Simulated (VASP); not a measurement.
# MgS (I4/mmm) in VASP: notebook

The runs below take MgS through single point, with PBE.

Program: VASP 6.6.1. These are calculated values, not measurements. Logs are shortened: lines on timing, memory, paths and dates and some standing lists are left out, and cuts for length are marked.

**1. The cell of the first run**

It takes space group I4/mmm (No. 139, tetragonal). Conventional cell: a = 3.624 Å, b = 3.624 Å, c = 5.203 Å, α = 90.00°, β = 90.00°, γ = 90.00°. Mg (site symmetry 4/mmm) has 6 S at 2.56 to 2.60 Å within 3.4 Å. Within 3.4 Å of S (site symmetry 4/mmm) lie 6 Mg at 2.56 to 2.60 Å.

**2. Single point, PBE (strain -0.015 along x and y, +0.000 along z)**

Input file INCAR:

```
SYSTEM = MgS
ALGO = Normal ; EDIFF = 1E-6
ENCUT = 600 ; GGA = PE
GGA_COMPAT = .FALSE. ; ISIF = 2
ISMEAR = 0 ; LASPH = .TRUE.
LCHARG = .FALSE. ; LREAL = .FALSE.
LWAVE = .FALSE. ; NBANDS = 11
NELM = 120 ; PREC = Accurate
SIGMA = 0.05
```

Input file KPOINTS:

```
k-points
0
G
  8 8 8
  0 0 0
```

Input file POSCAR:

```
MgS
1.0
    0.0000000000      2.5626252500      2.6016500000
    2.5626252500      0.0000000000      2.6016500000
    2.5626252500      2.5626252500      0.0000000000
Mg S
1 1
Direct
    0.0000000000      0.0000000000      0.0000000000
    0.5000000000      0.5000000000      0.5000000000
```

Potentials or basis: VASP PAW PBE potentials, release 64 (Mg, S).

Run with:

```
cat potpaw_PBE.64/Mg/POTCAR potpaw_PBE.64/S/POTCAR > POTCAR
mpirun -np 1 vasp_std > vasp.out
```

OUTCAR:

```text
SYSTEM = MgS
   EDIFF = 1E-6
   ENCUT = 600
   GGA = PE
   ISIF = 2
   ISMEAR = 0
   LASPH = .TRUE.
   LREAL = .FALSE.
   NELM = 120
   PREC = Accurate

 ion  position               nearest neighbor table
   1  0.000  0.000  0.000-   2 2.56   2 2.56   2 2.56   2 2.56   2 2.60   2 2.60
   2  0.500  0.500  0.500-   1 2.56   1 2.56   1 2.56   1 2.56   1 2.60   1 2.60

  LATTYP: Found a body centered tetragonal cell.
 ALAT       =     3.6240993838
 C/A-ratio  =     1.4357498095

  Lattice vectors:

 A1 = (  -2.5626252500,   0.0000000000,   2.6016500000)
 A2 = (   2.5626252500,   0.0000000000,   2.6016500000)
 A3 = (   0.0000000000,   2.5626252500,  -2.6016500000)

Analysis of symmetry for initial positions (statically):
=====================================================================
 Subroutine PRICEL returns:
 Original cell was already a primitive cell.

 Routine SETGRP: Setting up the symmetry group for a
 body centered tetragonal supercell.

 Subroutine GETGRP returns: Found 16 space group operations
 (whereof 16 operations were pure point group operations)
 out of a pool of 16 trial point group operations.

The static configuration has the point symmetry D_4h.

Analysis of symmetry for dynamics (positions and initial velocities):
=====================================================================
 Subroutine PRICEL returns:
 Original cell was already a primitive cell.

 Routine SETGRP: Setting up the symmetry group for a
 body centered tetragonal supercell.

 Subroutine GETGRP returns: Found 16 space group operations
 (whereof 16 operations were pure point group operations)
 out of a pool of 16 trial point group operations.

The dynamic configuration has the point symmetry D_4h.

 Subroutine INISYM returns: Found 16 space group operations
 (whereof 16 operations are pure point group operations),
 and found     1 'primitive' translations

----------------------------------------------------------------------------------------

                                     Primitive cell

  volume of cell :      34.1703

  direct lattice vectors                    reciprocal lattice vectors
     0.000000000  2.562625250  2.601650000    -0.195112415  0.195112415  0.192185728
     2.562625250  0.000000000  2.601650000     0.195112415 -0.195112415  0.192185728
     2.562625250  2.562625250  0.000000000     0.195112415  0.195112415 -0.192185728

  length of vectors
     3.651798310  3.651798310  3.624099384     0.336263383  0.336263383  0.336263383

  position of ions in fractional coordinates (direct lattice)
     0.000000000  0.000000000  0.000000000
     0.500000000  0.500000000  0.500000000

  ion indices of the primitive-cell ions
   primitive index   ion index
                 1           1
                 2           2

----------------------------------------------------------------------------------------

 KPOINTS: k-points

Automatic generation of k-mesh.
 Grid dimensions read from file:
 generate k-points for:    8    8    8

 Generating k-lattice:

  Cartesian coordinates                     Fractional coordinates (reciprocal lattice)
    -0.024389052  0.024389052  0.024023216     0.125000000  0.000000000  0.000000000
     0.024389052 -0.024389052  0.024023216     0.000000000  0.125000000  0.000000000
     0.024389052  0.024389052 -0.024023216     0.000000000  0.000000000  0.125000000

  Length of vectors
     0.042032923  0.042032923  0.042032923

  Shift w.r.t. Gamma in fractional coordinates (k-lattice)
     0.000000000  0.000000000  0.000000000

 Subroutine IBZKPT returns following result:
 ===========================================

 Found     59 irreducible k-points:

 Following reciprocal coordinates:
            Coordinates               Weight
  0.000000  0.000000  0.000000      1.000000
  0.125000 -0.000000  0.000000      8.000000
  0.250000 -0.000000  0.000000      8.000000
  0.375000 -0.000000  0.000000      8.000000
  0.500000 -0.000000  0.000000      4.000000
  0.125000  0.125000  0.000000      2.000000
[... 16 lines left out ...]
  0.250000 -0.000000  0.125000     16.000000
  0.375000 -0.000000  0.125000     16.000000
 [... further k-points ...]
   k-points           NKPTS =     59   k-points in BZ     NKDIM =     59   number of bands    NBANDS=     11
   number of dos      NEDOS =    301   number of ions     NIONS =      2
   total plane-waves  NPLWV =  27000
   dimension x,y,z NGX =    30 NGY =   30 NGZ =   30
   dimension x,y,z NGXF=    60 NGYF=   60 NGZF=   60
   ions per type =               1   1
   NGX,Y,Z   is equivalent  to a cutoff of  13.66, 13.66, 13.76 a.u.
   NGXF,Y,Z  is equivalent  to a cutoff of  27.31, 27.31, 27.52 a.u.
 SYSTEM =  MgS
   PREC   = accura    normal or accurate (medium, high low for compatibility)
   ISTART =      0    job   : 0-new  1-cont  2-samecut
   ICHARG =      2    charge: 1-file 2-atom 10-const
   ISPIN  =      1    spin polarized calculation?
   LNONCOLLINEAR =      F non collinear calculations
   LSORBIT =      F    spin-orbit coupling
   LASPH  =      T    aspherical Exc in radial PAW
   ENCUT  =  600.0 eV  44.10 Ry    6.64 a.u.   7.29  7.29  7.24*2*pi/ulx,y,z
   NELM   =    120;   NELMIN=  2; NELMDL= -5     # of ELM steps
   EDIFF  = 0.1E-05   stopping-criterion for ELM
   LREAL  =      F    real-space projection
   EDIFFG = 0.1E-04   stopping-criterion for IOM
   NSW    =      0    number of steps for IOM
   IBRION =     -1    ionic relax: 0-MD 1-quasi-New 2-CG
   NFREE  =      0    steps in history (QN), initial steepest desc. (CG)
   ISIF   =      2    stress and relaxation
   ISYM   =      2    0-nonsym 1-usesym 2-fastsym
   POTIM  = 0.5000    time-step for ionic-motion
   TEBEG  =    0.0;   TEEND  =   0.0 temperature during run
   PSTRESS=    0.0 pullay stress
   NELECT =       8.0000    total number of electrons
   NUPDOWN=      -1.0000    fix difference up-down
   EMIN   =  10.00;   EMAX   =-10.00  energy-range for DOS
   EFERMI =   0.00;   METHOD = LEGACY
   ISMEAR =     0;   SIGMA  =   0.05  broadening in eV -4-tet -1-fermi 0-gaus
   EFERMI_NEDOS =   21; number of points for ismear=-14 and -15
   IALGO  =     38    algorithm
   IMIX   =      4    mixing-type and parameters
     AMIX     =   0.40;   BMIX     =  1.00
     AMIX_MAG =   1.60;   BMIX_MAG =  1.00
  volume/ion in A,a.u.               =      17.09       115.30
  Fermi-wavevector in a.u.,A,eV,Ry     =   1.008994  1.906722 13.851661  1.018068
  Thomas-Fermi vector in A             =   2.141895
   LORBIT       =      0    0 simple, 1 ext, 2 COOP (PROOUT), +10 PAW based schemes
   GGA     = PE    functional components
   LHFCALC =     F    Hartree Fock is set to
   AEXX    =    0.0000 exact exchange contribution
   IVDW    =     0    specifies the selected vdW correction
   LEPSILON=     F    determine dielectric tensor
   LRPA    =     F    only Hartree local field effects (RPA)
 non-spin polarized calculation
 Gauss-broadening in eV      SIGMA  =   0.05
  energy-cutoff  :      600.00
  volume of cell :       34.17
 maximum number of plane-waves:      1160
 NGX is ok and might be reduce to    30

 number of electron       8.0000000 magnetization

 Free energy of the ion-electron system (eV)
  ---------------------------------------------------
  ext. energy  EPLUGINS =         0.00000000
  ---------------------------------------------------
  free energy    TOTEN  =        -8.48636895 eV

  energy without entropy =       -8.48636895  energy(sigma->0) =       -8.48636895

 E-fermi :   4.3152     XC(G=0):  -9.8133

 val. band max:        4.0406875709   @ k =   0.0000   0.0000   0.0000
 cond. band min:       6.8136043424   @ k =   0.5000   0.0000   0.5000
 fundamental gap:      2.7729167715
 Fermi energy:         4.3152140827

 k-point     1 :       0.0000    0.0000    0.0000
  band No.  band energies     occupation
      1      -8.8440      2.00000
      2       3.9773      2.00000
      3       3.9773      2.00000
      4       4.0407      2.00000
      5       7.9524      0.00000
      6      11.8273      0.00000
      7      11.9873      0.00000
      8      11.9873      0.00000
      9      14.2735      0.00000
     10      14.4867      0.00000
     11      16.6098      0.00000

 k-point     2 :       0.1250   -0.0000    0.0000
  band No.  band energies     occupation
      1      -8.6855      2.00000
      2       2.9301      2.00000
      3       3.8778      2.00000
      4       3.9048      2.00000
      5       8.7387      0.00000
      6      11.6408      0.00000
      7      12.1355      0.00000
      8      12.2575      0.00000
      9      13.6888      0.00000
     10      13.8480      0.00000
     11      16.9160      0.00000

 k-point     3 :       0.2500   -0.0000    0.0000
  band No.  band energies     occupation
      1      -8.2553      2.00000
      2       1.1162      2.00000
      3       3.6533      2.00000
      4       3.6609      2.00000
      5       9.0696      0.00000
      6      11.7596      0.00000
      7      11.9439      0.00000
      8      12.4774      0.00000
      9      14.3356      0.00000
     10      14.3549      0.00000
     11      16.1035      0.00000
[... 267 lines left out ...]
 k-point    23 :       0.2500   -0.0000    0.1250
  band No.  band energies     occupation
      1      -8.2901      2.00000
      2       1.6101      2.00000
      3       3.3449      2.00000
      4       3.4279      2.00000
      5       9.6492      0.00000
      6      10.8462      0.00000
      7      11.5491      0.00000
      8      12.8025      0.00000
      9      13.8763      0.00000
     10      15.0906      0.00000
     11      17.5364      0.00000

 k-point    24 :       0.3750   -0.0000    0.1250
  band No.  band energies     occupation
      1      -7.7857      2.00000
      2       0.1216      2.00000
      3       3.0529      2.00000
      4       3.1580      2.00000
      5       9.3315      0.00000
      6      10.7370      0.00000
      7      12.0759      0.00000
      8      12.4207      0.00000
      9      15.5929      0.00000
     10      16.9369      0.00000
     11      17.1610      0.00000

 [... further k-points ...]

------------------------ aborting loop because EDIFF is reached ----------------------------------------

  FORCE on cell =-STRESS in cart. coord.  units (eV):
  Direction    XX          YY          ZZ          XY          YZ          ZX
  --------------------------------------------------------------------------------------
  -------------------------------------------------------------------------------------
  Total        0.8646821      0.8646821      0.4732033      0.0000000      0.0000000      0.0000000
  in kB       40.5431956     40.5431956     22.1875487      0.0000000      0.0000000      0.0000000
  external PRESSURE =      34.4246466 kB  Pullay stress =       0.0000000 kB

 VOLUME and BASIS-vectors are now :
 -----------------------------------------------------------------------------
  energy-cutoff  :      600.00
  volume of cell :       34.17
      direct lattice vectors                 reciprocal lattice vectors
     0.000000000  2.562625250  2.601650000    -0.195112415  0.195112415  0.192185728
     2.562625250  0.000000000  2.601650000     0.195112415 -0.195112415  0.192185728
     2.562625250  2.562625250  0.000000000     0.195112415  0.195112415 -0.192185728

 POSITION                                       TOTAL-FORCE (eV/Angst)
 -----------------------------------------------------------------------------------
      0.00000      0.00000      0.00000         0.000000     -0.000000      0.000000
      2.56263      2.56263      2.60165        -0.000000      0.000000      0.000000
 -----------------------------------------------------------------------------------
    total drift:                               -0.000000     -0.000000      0.000000

  FREE ENERGIE OF THE ION-ELECTRON SYSTEM (eV)
  ---------------------------------------------------
  free  energy   TOTEN  =        -8.4863689485 eV

  energy  without entropy=       -8.4863689485  energy(sigma->0) =       -8.48636895
```

Run time: 19 s. Hardware: 1 thread of Intel Xeon Platinum 8375C at 2.90GHz (Ice Lake), shared host; peak memory 0.18 GiB.

What came out:

* Free energy: -8.4864 eV
* Pressure: 3.4 GPa
* Band gap on the k mesh: 2.77 eV (least direct gap 3.91 eV)

Stress tensor (GPa, compression positive):
```
4.05 0.00 0.00
0.00 4.05 0.00
0.00 0.00 2.22
```

Caveat: the cell differs from its parent crystal (strain -0.015 along x and y, +0.000 along z); the cell stands under pressure. A k mesh can miss the band edges.

(Part 1 of 2 ends here.)
